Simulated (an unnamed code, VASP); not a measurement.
# One calculation of Ga3AsN2, two programs

File POSCAR:

```
Ga3AsN2
1.0
   -1.7387725960      1.7387725960      7.2209882964
    1.7387725960     -1.7387725960      7.2209882964
    1.7387725960      1.7387725960     -7.2209882964
N Ga As
2 3 1
Direct
    0.1811597750      0.1811597750      0.0000000000
    0.8188402250      0.8188402250      0.0000000000
    0.7500000000      0.2500000000      0.5000000000
    0.3912562911      0.8912562911      0.5000000000
    0.1087437089      0.6087437089      0.5000000000
    0.5000000000      0.5000000000      0.0000000000
```

File INCAR.step1:

```
  ALGO = Normal
  EDIFF = 1E-4
  ENCUT = 520
  GGA = PE
  ISMEAR = -1
  LASPH = True
  LCHARG = False
  LREAL = False
  LWAVE = True
  NBANDS = 36
  NELM = 60
  PREC = Accurate
  SIGMA = 0.02
```

The input INCAR.step2:

```
  ALGO = Normal
  EDIFF = 1E-6
  ENCUT = 520
  ISIF = 2
  ISMEAR = -1
  ISTART = 1
  LASPH = True
  LCHARG = False
  LMIXTAU = True
  LREAL = False
  LWAVE = False
  METAGGA = R2SCAN
  NBANDS = 36
  NELM = 60
  PREC = Accurate
  SIGMA = 0.02
```

Contents of KPOINTS:

```
k-points
0
Gamma
  10 10 10
```

Input for the unnamed code:

```yaml
crystal:
  lattice:
    - [-1.738772596, 1.738772596, 7.2209882964]
    - [1.738772596, -1.738772596, 7.2209882964]
    - [1.738772596, 1.738772596, -7.2209882964]
  atoms:
    - { symbol: "N", position: [0.181159775, 0.181159775, 0.0] }
    - { symbol: Ga, position: [0.75, 0.25, 0.5] }
    - { symbol: "N", position: [0.818840225, 0.818840225, 0.0] }
    - { symbol: Ga, position: [0.3912562911, 0.8912562911, 0.5] }
    - { symbol: As, position: [0.5, 0.5, 0.0] }
    - { symbol: Ga, position: [0.1087437089, 0.6087437089, 0.5] }
kpoints:
  mp_grid: { grid: [10, 10, 10] }
  band_path:
    path:
      - [0.0, 0.0, 0.0]
      - [0.0, 0.0, 0.5]
      - [0.25, 0.25, 0.25]
      - [0.0, 0.5, 0.0]
      - [0.5, 0.5, -0.5]
      - [0.26449547, 0.73550453, -0.26449547]
      - [-0.26449547, 0.26449547, 0.26449547]
      - [-0.0289909399, 0.0289909399, 0.5]
      - [0.5, 0.5, -0.0289909399]
      - [0.15, 0.15, -0.15]
    npoints: 1
hamiltonian:
  xc: r2scan
scf:
  occupations: { method: fermi_dirac, width: 0.02 }
  n_extra_bands: 5
output:
  forces: true
  stress: true
  eigenvalues: true
  write_density: true
  write_potential: true
  elf: true
  volumetric_format: npy
```

Alike in both runs: task single point; functional r2SCAN; k mesh 10 × 10 × 10; occupations fermi-dirac, width 0.02 eV; no spin polarisation.

|  | VASP | unnamed code |
| --- | --- | --- |
| version | VASP 6.6.1 | unnamed code |
| potentials or method | VASP PAW PBE potentials, release 64 (N, Ga_d, As) | plane waves, PAW |
| plane-wave cutoff (eV) | 520 | 500 |
| valence electrons in the cell | 54 | 64 |

```tsv
	VASP	unnamed code	unnamed code less VASP
pressure (GPa)	0.5	0.0	-0.54
rms of the force components (eV/Å)	0.010	0.001	-0.0089
```

VASP's potentials were made for PBE, not for r2SCAN. With one functional, cell and mesh, what is left measures potentials, basis and numerics. VASP's potentials hold 54 valence electrons a cell and the unnamed code's 64, so a difference there can come from the potentials and not from the codes.

Time and hardware:

|  | unnamed code | VASP |
| --- | --- | --- |
| wall time | 39 s | not given |
| run on | 4 threads | 1 core |
| processor | AMD EPYC 7R43 (Zen 3) | Intel Xeon 6975P-C (Granite Rapids) |
| launch command | `dft run input.yaml --threads 4 --pin off --max-ram 6451MiB --backend cpu --events-out ev --progress --plain --runs-dir out` | `mpirun -np 1 vasp_std > vasp.out` |

Each time is that of a single run on a shared host, so it is rough. A run may also have computed things that aren't shown. The unnamed code was a development build. These times show the scale of the cost.
